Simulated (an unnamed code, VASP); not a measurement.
## ZnS: VASP beside the unnamed code

```
CELL_PARAMETERS angstrom
3.81100 0.01905 0.01905
-1.88900 3.29089 0.00697
0.03117 0.03117 6.23400
ATOMIC_POSITIONS crystal
Zn 0.33333 0.66667 0.00000
Zn 0.66667 0.33333 0.50000
S 0.33333 0.66667 0.38500
S 0.66667 0.33333 0.88500
```

Change from the starting cell: equal xy, yz and zx shear strains of +1 %, crystal datasets.

Alike in both runs: task electric field gradients; functional PBE; k mesh 8 × 8 × 5; occupations fermi-dirac, width 0.03 eV; no spin polarisation.

```csv
,VASP,unnamed code
version,VASP 6.6.1,unnamed code
potentials or method,"VASP PAW PBE potentials, release 64 (Zn, S), cutoff 400 eV","all-electron PAW with datasets made for the crystal, scalar-relativistic"
```

The unnamed code gave:

- gap on the k mesh at the Fermi level (eV): 2.23
- pressure (GPa): 2.4
- traceless stress, the component that is largest in VASP (GPa): -1.35
- rms of the force components (eV/Å): 0.191
- size of Vzz on the site where it differs most (V/Å²): 18.4

Question: Estimate VASP's values.

Answer: gap on the k mesh at the Fermi level (eV): 2.23; pressure (GPa): 2.3; traceless stress, the component that is largest in VASP (GPa): -1.38; rms of the force components (eV/Å): 0.193; size of Vzz on the site where it differs most (V/Å²): 19.5.

Atom by atom the forces differ by 0.002 eV/Å (rms over components). The unnamed code ran all-electron here, and VASP with PAW potentials.

Time and hardware:

- unnamed code: 49 s of wall time on 1 thread of an Intel Xeon 6975P-C (Granite Rapids), started by `dft run input.yaml --threads 1 --pin off --max-ram 4096MiB --backend cpu --events-out ev --progress --plain --runs-dir out`.

Each run was timed once on a shared host, so it is rough. A run may also have computed things that aren't shown. The unnamed code was a development build.
